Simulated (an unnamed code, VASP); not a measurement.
## Ta2N: VASP beside the unnamed code

INCAR

```
PREC     = Accurate       # precision mode
ENCUT    = 520            # plane-wave cutoff, eV
EDIFF    = 1E-6           # SCF threshold, eV
ISMEAR   = 0              # smearing method
SIGMA    = 0.15           # smearing width, eV
LREAL    = F              # projectors in reciprocal space
LASPH    = T              # aspherical terms in the spheres
NELM     = 80             # most SCF steps
ALGO     = Normal         # electronic algorithm
ISIF     = 2              # what is computed and relaxed
LWAVE    = F              # write WAVECAR
LCHARG   = F              # write CHGCAR
GGA      = PE             # functional
NBANDS   = 50             # bands
```

KPOINTS

```
Automatic mesh
0
Gamma
  9 9 8
```

POSCAR

```
Ta2N
1.0
    5.2791162262      0.0000000000      0.0000000000
   -2.6395581131      4.5718487614      0.0000000000
    0.0000000000      0.0000000000      5.0214953543
Ta N
6 3
Direct
    0.6317886868      0.6317886868      0.7528547364
    0.0000000000      0.3682113132      0.7528547364
    0.3682113132      0.0000000000      0.7528547364
    0.3682113132      0.3682113132      0.2471452636
    0.0000000000      0.6317886868      0.2471452636
    0.6317886868      0.0000000000      0.2471452636
    0.6666666667      0.3333333333      0.5000000000
    0.3333333333      0.6666666667      0.5000000000
    0.0000000000      0.0000000000      0.0000000000
```

Input for the unnamed code:

```yaml
crystal:
  lattice:
    - [5.2791162262, 0.0, 0.0]
    - [-2.6395581131, 4.5718487614, 0.0]
    - [0.0, 0.0, 5.0214953543]
  atoms:
    - { symbol: Ta, position: [0.6317886868, 0.6317886868, 0.7528547364] }
    - { symbol: Ta, position: [0.0, 0.3682113132, 0.7528547364] }
    - { symbol: Ta, position: [0.3682113132, 0.0, 0.7528547364] }
    - { symbol: Ta, position: [0.3682113132, 0.3682113132, 0.2471452636] }
    - { symbol: Ta, position: [0.0, 0.6317886868, 0.2471452636] }
    - { symbol: Ta, position: [0.6317886868, 0.0, 0.2471452636] }
    - { symbol: "N", position: [0.6666666667, 0.3333333333, 0.5] }
    - { symbol: "N", position: [0.3333333333, 0.6666666667, 0.5] }
    - { symbol: "N", position: [0.0, 0.0, 0.0] }
basis:
  ecutwfc: 520.0
kpoints:
  mp_grid: { grid: [9, 9, 8] }
hamiltonian:
  xc: pbe
  pseudopotentials: { kind: paw, paw: { folder: soft_1 } }
scf:
  occupations: { method: gaussian, width: 0.15 }
output:
  forces: true
  stress: true
  eigenvalues: true
```

Alike in both runs: task single point; functional PBE; k mesh 9 × 9 × 8; occupations gaussian, width 0.15 eV; no spin polarisation.

```csv
,VASP,unnamed code
version,VASP 6.6.1,unnamed code
potentials or method,"VASP PAW PBE potentials, release 64 (Ta_pv, N)","scalar-relativistic, plane waves, PAW"
plane-wave cutoff (eV),520,520
valence electrons in the cell,81,93
```

```csv
,VASP,unnamed code,unnamed code less VASP
gap on the k mesh at the Fermi level (eV),none,none,-
pressure (GPa),8.9,8.4,-0.53
"traceless stress, the component that is largest in VASP (GPa)",-3.48,-3.45,+0.028
rms of the force components (eV/Å),2.163,2.158,-0.0051
```

Atom by atom the forces differ by 0.016 eV/Å (rms over components). A gap of «none» marks a metal or a gap that the smearing closes. The functional is the same, so the differences come from potentials, cutoffs and numerics. VASP's potentials hold 81 valence electrons a cell and the unnamed code's 93, so a difference there can come from the potentials and not from the codes.

Neither program's run includes spin-orbit coupling.

Cost of the runs:

- unnamed code: 8.3 s of wall time on 4 threads of an AMD EPYC 7B13 (Zen 3), started by `dft run input.yaml --threads 4 --pin off --max-ram 8192MiB --backend cpu --events-out ev --progress --plain --runs-dir out`.

Each time is that of a single run on a host shared with other jobs, which can slow it. A time includes anything else that the run computed. The unnamed code was a development build. These times show the scale of the cost.
